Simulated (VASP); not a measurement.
# HfN (Immm) in VASP: further runs

HfN is run at these levels: PBE; tasks: single point.

All numbers are computed with VASP 6.6.1; they aren't measurements. Logs are shortened: lines on timing, memory, paths and dates and some standing lists are left out, and cuts for length are marked.

### 1 The cell of the first run

Symmetry: Immm, No. 71, orthorhombic system. Conventional cell: a = 3.180 Å, b = 3.252 Å, c = 4.548 Å, α = 90.00°, β = 90.00°, γ = 90.00°. Within 3.0 Å of Hf (site symmetry mmm) lie 6 N at 2.27 Å. Within 3.0 Å of N (site symmetry mmm) lie 6 Hf at 2.27 Å.

### 2 Single point, PBE (strain +0.0225 x Voigt [0, 0, 0, 1, 0, 0])

The input, INCAR:

```
PREC = Accurate
ENCUT = 520
EDIFF = 1E-6
ISMEAR = 0
SIGMA = 0.15
LREAL = False
LASPH = True
NELM = 80
ALGO = Normal
ISIF = 2
LWAVE = False
LCHARG = False
GGA = PE
NBANDS = 14
```

The input, KPOINTS:

```
Automatic mesh
0
Gamma
  22 22 22
```

The input, POSCAR:

```
HfN
1.0
    0.0000000000      2.2994778982      2.2994778982
    2.2738965619      0.0255813363      2.2738965619
    2.2738965619      2.2738965619      0.0255813363
Hf N
1 1
Direct
    0.0000000000      0.0000000000      0.0000000000
    0.5000000000      0.5000000000      0.5000000000
```

Potentials or basis: VASP PAW PBE potentials, release 64 (Hf_pv, N).

Run with:

```sh
$ cat potpaw_PBE.64/Hf_pv/POTCAR potpaw_PBE.64/N/POTCAR > POTCAR
$ mpirun -np 1 vasp_std > vasp.out
```

OUTCAR:

```text
PREC = Accurate
   ENCUT = 520
   EDIFF = 1E-6
   ISMEAR = 0
   LREAL = False
   LASPH = True
   NELM = 80
   ISIF = 2
   GGA = PE

 ion  position               nearest neighbor table
   1  0.000  0.000  0.000-   2 2.27   2 2.27   2 2.27   2 2.27   2 2.27   2 2.27
   2  0.500  0.500  0.500-   1 2.27   1 2.27   1 2.27   1 2.27   1 2.27   1 2.27

  LATTYP: Found a body centered orthorhombic cell.
 ALAT       =     3.1795978845
 B/A-ratio  =     1.0227560050
 C/A-ratio  =     1.4303044878

  Lattice vectors:

 A1 = (  -2.2738965619,   2.2738965619,   0.0255813363)
 A2 = (  -2.2738965619,  -2.2738965619,  -0.0255813363)
 A3 = (   2.2738965619,   0.0255813363,   2.2738965619)

Analysis of symmetry for initial positions (statically):
=====================================================================
 Subroutine PRICEL returns:
 Original cell was already a primitive cell.

 Routine SETGRP: Setting up the symmetry group for a
 body centered orthorhombic supercell.

 Subroutine GETGRP returns: Found  8 space group operations
 (whereof  8 operations were pure point group operations)
 out of a pool of  8 trial point group operations.

The static configuration has the point symmetry D_2h.

Analysis of symmetry for dynamics (positions and initial velocities):
=====================================================================
 Subroutine PRICEL returns:
 Original cell was already a primitive cell.

 Routine SETGRP: Setting up the symmetry group for a
 body centered orthorhombic supercell.

 Subroutine GETGRP returns: Found  8 space group operations
 (whereof  8 operations were pure point group operations)
 out of a pool of  8 trial point group operations.

The dynamic configuration has the point symmetry D_2h.

 Subroutine INISYM returns: Found  8 space group operations
 (whereof  8 operations are pure point group operations),
 and found     1 'primitive' translations

----------------------------------------------------------------------------------------

                                     Primitive cell

  volume of cell :      23.5119

  direct lattice vectors                    reciprocal lattice vectors
     0.000000000  2.299477898  2.299477898    -0.219886871  0.217440664  0.217440664
     2.273896562  0.025581336  2.273896562     0.219886871 -0.222388744  0.222388744
     2.273896562  2.273896562  0.025581336     0.219886871  0.222388744 -0.222388744

  length of vectors
     3.251952830  3.215877105  3.215877105     0.378035872  0.383749584  0.383749584

  position of ions in fractional coordinates (direct lattice)
     0.000000000  0.000000000  0.000000000
     0.500000000  0.500000000  0.500000000

  ion indices of the primitive-cell ions
   primitive index   ion index
                 1           1
                 2           2

----------------------------------------------------------------------------------------

 KPOINTS: Automatic mesh

Automatic generation of k-mesh.
 Grid dimensions read from file:
 generate k-points for:   22   22   22

 Generating k-lattice:

  Cartesian coordinates                     Fractional coordinates (reciprocal lattice)
    -0.009994858  0.009883667  0.009883667     0.045454545  0.000000000 -0.000000000
     0.009994858 -0.010108579  0.010108579     0.000000000  0.045454545 -0.000000000
     0.009994858  0.010108579 -0.010108579     0.000000000 -0.000000000  0.045454545

  Length of vectors
     0.017183449  0.017443163  0.017443163

  Shift w.r.t. Gamma in fractional coordinates (k-lattice)
     0.000000000  0.000000000  0.000000000

 Subroutine IBZKPT returns following result:
 ===========================================

 Found   1530 irreducible k-points:

 Following reciprocal coordinates:
            Coordinates               Weight
  0.000000  0.000000  0.000000      1.000000
  0.045455  0.000000  0.000000      4.000000
  0.090909  0.000000  0.000000      4.000000
  0.136364  0.000000  0.000000      4.000000
  0.181818  0.000000 -0.000000      4.000000
  0.227273  0.000000  0.000000      4.000000
[... 16 lines left out ...]
  0.454545  0.045455 -0.000000      8.000000
  0.500000  0.045455 -0.000000      8.000000
 [... further k-points ...]
   k-points           NKPTS =   1530   k-points in BZ     NKDIM =   1530   number of bands    NBANDS=     14
   number of dos      NEDOS =    301   number of ions     NIONS =      2
   total plane-waves  NPLWV =  13824
   dimension x,y,z NGX =    24 NGY =   24 NGZ =   24
   dimension x,y,z NGXF=    48 NGYF=   48 NGZF=   48
   ions per type =               1   1
   NGX,Y,Z   is equivalent  to a cutoff of  12.27, 12.41, 12.41 a.u.
   NGXF,Y,Z  is equivalent  to a cutoff of  24.54, 24.81, 24.81 a.u.
 SYSTEM =  unknown system
   PREC   = accura    normal or accurate (medium, high low for compatibility)
   ISTART =      0    job   : 0-new  1-cont  2-samecut
   ICHARG =      2    charge: 1-file 2-atom 10-const
   ISPIN  =      1    spin polarized calculation?
   LNONCOLLINEAR =      F non collinear calculations
   LSORBIT =      F    spin-orbit coupling
   LASPH  =      T    aspherical Exc in radial PAW
   ENCUT  =  520.0 eV  38.22 Ry    6.18 a.u.   6.05  5.98  5.98*2*pi/ulx,y,z
   NELM   =     80;   NELMIN=  2; NELMDL= -5     # of ELM steps
   EDIFF  = 0.1E-05   stopping-criterion for ELM
   LREAL  =      F    real-space projection
   EDIFFG = 0.1E-04   stopping-criterion for IOM
   NSW    =      0    number of steps for IOM
   IBRION =     -1    ionic relax: 0-MD 1-quasi-New 2-CG
   NFREE  =      0    steps in history (QN), initial steepest desc. (CG)
   ISIF   =      2    stress and relaxation
   ISYM   =      2    0-nonsym 1-usesym 2-fastsym
   POTIM  = 0.5000    time-step for ionic-motion
   TEBEG  =    0.0;   TEEND  =   0.0 temperature during run
   PSTRESS=    0.0 pullay stress
   NELECT =      15.0000    total number of electrons
   NUPDOWN=      -1.0000    fix difference up-down
   EMIN   =  10.00;   EMAX   =-10.00  energy-range for DOS
   EFERMI =   0.00;   METHOD = LEGACY
   ISMEAR =     0;   SIGMA  =   0.15  broadening in eV -4-tet -1-fermi 0-gaus
   EFERMI_NEDOS =   21; number of points for ismear=-14 and -15
   IALGO  =     38    algorithm
   IMIX   =      4    mixing-type and parameters
     AMIX     =   0.40;   BMIX     =  1.00
     AMIX_MAG =   1.60;   BMIX_MAG =  1.00
  volume/ion in A,a.u.               =      11.76        79.33
  Fermi-wavevector in a.u.,A,eV,Ry     =   1.409320  2.663228 27.023649  1.986182
  Thomas-Fermi vector in A             =   2.531388
   LORBIT       =      0    0 simple, 1 ext, 2 COOP (PROOUT), +10 PAW based schemes
   GGA     = PE    functional components
   LHFCALC =     F    Hartree Fock is set to
   AEXX    =    0.0000 exact exchange contribution
   IVDW    =     0    specifies the selected vdW correction
   LEPSILON=     F    determine dielectric tensor
   LRPA    =     F    only Hartree local field effects (RPA)
 non-spin polarized calculation
 Gauss-broadening in eV      SIGMA  =   0.15
  energy-cutoff  :      520.00
  volume of cell :       23.51
 maximum number of plane-waves:       644
   NGX = 13   NGY = 11   NGZ = 11

 number of electron      15.0000000 magnetization

 Free energy of the ion-electron system (eV)
  ---------------------------------------------------
  ext. energy  EPLUGINS =         0.00000000
  ---------------------------------------------------
  free energy    TOTEN  =       -21.75541398 eV

  energy without entropy =      -21.74863804  energy(sigma->0) =      -21.75202601

 E-fermi :   8.2153     XC(G=0): -12.6299

 val. band max:        8.2093833995   @ k =   0.3182  -0.1818   0.1364
 cond. band min:       8.2157534462   @ k =   0.2727   0.0909   0.0455
 fundamental gap:      0.0063700468
 Fermi energy:         8.2152952049

 k-point     1 :       0.0000    0.0000    0.0000
  band No.  band energies     occupation
      1     -23.0318      2.00000
      2     -23.0200      2.00000
      3     -23.0053      2.00000
      4      -9.1830      2.00000
      5       5.1491      2.00000
      6       5.2047      2.00000
      7       5.2687      2.00000
      8       7.7047      2.00000
      9       7.8492      1.99944
     10       8.0496      1.88179
     11       9.8407      0.00000
     12      10.1388      0.00000
     13      10.1390      0.00000
     14      17.7331      0.00000

 k-point     2 :       0.0455    0.0000    0.0000
  band No.  band energies     occupation
      1     -23.0485      2.00000
      2     -23.0242      2.00000
      3     -23.0070      2.00000
      4      -9.1374      2.00000
      5       4.9341      2.00000
      6       5.0646      2.00000
      7       5.1480      2.00000
      8       7.7829      1.99995
      9       7.9286      1.99313
     10       8.1186      1.63794
     11       9.9906      0.00000
     12      10.2945      0.00000
     13      10.2951      0.00000
     14      17.8854      0.00000

 k-point     3 :       0.0909    0.0000    0.0000
  band No.  band energies     occupation
      1     -23.1037      2.00000
      2     -23.0293      2.00000
      3     -23.0119      2.00000
      4      -9.0037      2.00000
      5       4.3754      2.00000
      6       4.7380      2.00000
      7       4.8362      2.00000
      8       7.9581      1.98470
      9       8.1176      1.64301
     10       8.3086      0.37883
     11      10.4071      0.00000
     12      10.7273      0.00000
     13      10.7279      0.00000
     14      18.3251      0.00000

 k-point     4 :       0.1364    0.0000    0.0000
  band No.  band energies     occupation
      1     -23.1906      2.00000
      2     -23.0360      2.00000
      3     -23.0197      2.00000
      4      -8.7905      2.00000
      5       3.6626      2.00000
      6       4.3157      2.00000
      7       4.4264      2.00000
      8       8.1547      1.43224
      9       8.3859      0.10769
     10       8.5954      0.00034
     11      11.0004      0.00000
     12      11.3592      0.00000
     13      11.3616      0.00000
     14      19.0000      0.00000

 k-point     5 :       0.1818    0.0000   -0.0000
  band No.  band energies     occupation
      1     -23.3001      2.00000
      2     -23.0444      2.00000
      3     -23.0297      2.00000
      4      -8.5112      2.00000
      5       2.9018      2.00000
      6       3.8686      2.00000
      7       3.9902      2.00000
      8       8.3619      0.16701
      9       8.7442      0.00000
     10       8.9663      0.00000
     11      11.6702      0.00000
[... 276 lines left out ...]
 k-point    22 :       0.4091    0.0455    0.0000
  band No.  band energies     occupation
      1     -23.8072      2.00000
      2     -23.0958      2.00000
      3     -23.0854      2.00000
      4      -6.9491      2.00000
      5      -0.0295      2.00000
      6       2.3481      2.00000
      7       2.4947      2.00000
      8      10.0312      0.00000
      9      11.0768      0.00000
     10      11.4439      0.00000
     11      13.3914      0.00000
     12      15.5274      0.00000
     13      16.1615      0.00000
     14      19.8965      0.00000

 k-point    23 :       0.4545    0.0455   -0.0000
  band No.  band energies     occupation
      1     -23.8640      2.00000
      2     -23.0984      2.00000
      3     -23.0935      2.00000
      4      -6.7325      2.00000
      5      -0.3510      2.00000
      6       2.2145      2.00000
      7       2.3487      2.00000
      8      10.6429      0.00000
      9      11.3569      0.00000
     10      11.7607      0.00000
     11      13.1753      0.00000
     12      16.1925      0.00000
     13      16.5911      0.00000
     14      19.7167      0.00000

 k-point    24 :       0.5000    0.0455   -0.0000
  band No.  band energies     occupation
      1     -23.8908      2.00000
      2     -23.1014      2.00000
      3     -23.0956      2.00000
      4      -6.6251      2.00000
      5      -0.5065      2.00000
      6       2.1458      2.00000
      7       2.2892      2.00000
      8      11.2023      0.00000
      9      11.3848      0.00000
     10      11.8136      0.00000
     11      12.9997      0.00000
     12      16.6442      0.00000
     13      16.7392      0.00000
     14      19.6524      0.00000

 [... further k-points ...]
[... 5 lines left out ...]
  --------------------------------------------------------------------------------------
  -------------------------------------------------------------------------------------
  Total       -0.3420169     -0.3320270     -0.3320270      0.0000000     -0.3941654      0.0000000
  in kB      -23.3061719    -22.6254324    -22.6254324      0.0000000    -26.8597469      0.0000000
  external PRESSURE =     -22.8523455 kB  Pullay stress =       0.0000000 kB

 VOLUME and BASIS-vectors are now :
 -----------------------------------------------------------------------------
  energy-cutoff  :      520.00
  volume of cell :       23.51
      direct lattice vectors                 reciprocal lattice vectors
     0.000000000  2.299477898  2.299477898    -0.219886871  0.217440664  0.217440664
     2.273896562  0.025581336  2.273896562     0.219886871 -0.222388744  0.222388744
     2.273896562  2.273896562  0.025581336     0.219886871  0.222388744 -0.222388744

 POSITION                                       TOTAL-FORCE (eV/Angst)
 -----------------------------------------------------------------------------------
      0.00000      0.00000      0.00000         0.000000     -0.000000      0.000000
      2.27390      2.29948      2.29948         0.000000      0.000000     -0.000000
 -----------------------------------------------------------------------------------
    total drift:                                0.000000     -0.000000     -0.000000

  FREE ENERGIE OF THE ION-ELECTRON SYSTEM (eV)
  ---------------------------------------------------
  free  energy   TOTEN  =       -21.7554139795 eV

  energy  without entropy=      -21.7486380417  energy(sigma->0) =      -21.75202601
```

Run time: 7.5 min. Hardware: 1 thread of Intel Xeon 8259CL, shared host; peak memory 0.59 GiB.

Results:

| Quantity | Value |
| --- | --- |
| Free energy | -21.7554 eV |
| Pressure | -2.3 GPa |
| Band gap on the k mesh | zero (an odd number of electrons rules out a gap without spin polarisation) |

Levels at points of the mesh, in eV from the Fermi level:
| k point | band 4 | band 5 | band 6 | band 7 | band 8 | band 9 | band 10 | band 11 |
| --- | --- | --- | --- | --- | --- | --- | --- | --- |
| (0.00, 0.00, 0.00) | -17.40 | -3.07 | -3.01 | -2.95 | -0.51 | -0.37 | -0.17 | 1.63 |
| (0.50, 0.00, 0.00) | -14.81 | -8.79 | -6.10 | -5.95 | 3.03 | 3.51 | 3.67 | 4.36 |
| (0.00, 0.50, 0.00) | -14.77 | -8.76 | -6.23 | -6.08 | 3.16 | 3.54 | 3.86 | 4.29 |
| (0.50, 0.50, 0.00) | -16.31 | -5.42 | -3.73 | -3.69 | -3.69 | 3.98 | 5.24 | 5.36 |
| (0.00, 0.50, 0.50) | -16.31 | -5.42 | -3.77 | -3.73 | -3.60 | 3.99 | 5.36 | 5.36 |

Caveat: the cell differs from its parent crystal (strain +0.0225 x Voigt [0, 0, 0, 1, 0, 0]); spin-orbit coupling is left out, which moves the levels of the heavy elements; an odd number of electrons without spin polarisation forces a metal; a magnetic or distorted state may lie lower.

### 3 Single point, PBE (strain +0.0075 x Voigt [0, 0, 0, 1, 0, 0])

The input, INCAR:

```
SYSTEM = HfN
ALGO = Normal ; EDIFF = 1E-6
ENCUT = 520 ; GGA = PE
ISIF = 2 ; ISMEAR = 0
LASPH = .True. ; LCHARG = .False.
LREAL = .False. ; LWAVE = .False.
NBANDS = 14 ; NELM = 100
PREC = Accurate ; SIGMA = 0.15
```

The input, KPOINTS:

```
k-points
0
Gamma
  22 22 22
  0 0 0
```

The input, POSCAR:

```
HfN
1.0
    0.0000000000      2.2824236740      2.2824236740
    2.2738965619      0.0085271121      2.2738965619
    2.2738965619      2.2738965619      0.0085271121
Hf N
1 1
Direct
    0.0000000000      0.0000000000      0.0000000000
    0.5000000000      0.5000000000      0.5000000000
```

Potentials or basis: VASP PAW PBE potentials, release 64 (Hf_pv, N).

Run with:

```sh
$ cat potpaw_PBE.64/Hf_pv/POTCAR potpaw_PBE.64/N/POTCAR > POTCAR
$ mpirun -np 1 vasp_std > vasp.out
```

Run time: 7.1 min. Hardware: 1 thread of Intel Xeon 8259CL, shared host; peak memory 0.59 GiB.

Results (log left out):

```yaml
Free_energy: -21.7593 eV
Pressure: -2.3 GPa
Band_gap_on_the_k_mesh: zero (an odd number of electrons rules out a gap without spin polarisation)
```

Stress tensor (GPa, compression positive):
```
-2.33  0.00  0.00
 0.00 -2.33 -0.90
 0.00 -0.90 -2.33
```

Levels at points of the mesh, in eV from the Fermi level:
| k point | band 4 | band 5 | band 6 | band 7 | band 8 | band 9 | band 10 | band 11 |
| --- | --- | --- | --- | --- | --- | --- | --- | --- |
| (0.00, 0.00, 0.00) | -17.40 | -3.03 | -3.01 | -2.99 | -0.40 | -0.35 | -0.28 | 1.61 |
| (0.50, 0.00, 0.00) | -14.80 | -8.78 | -6.10 | -6.04 | 3.15 | 3.54 | 3.62 | 4.33 |
| (0.00, 0.50, 0.00) | -14.78 | -8.77 | -6.14 | -6.09 | 3.18 | 3.58 | 3.67 | 4.31 |
| (0.50, 0.50, 0.00) | -16.31 | -5.42 | -3.73 | -3.69 | -3.69 | 3.99 | 5.32 | 5.37 |
| (0.00, 0.50, 0.50) | -16.31 | -5.42 | -3.73 | -3.72 | -3.66 | 3.99 | 5.36 | 5.36 |

Caveat: the cell differs from its parent crystal (strain +0.0075 x Voigt [0, 0, 0, 1, 0, 0]); spin-orbit coupling is left out, which moves the levels of the heavy elements; an odd number of electrons without spin polarisation forces a metal; a magnetic or distorted state may lie lower.
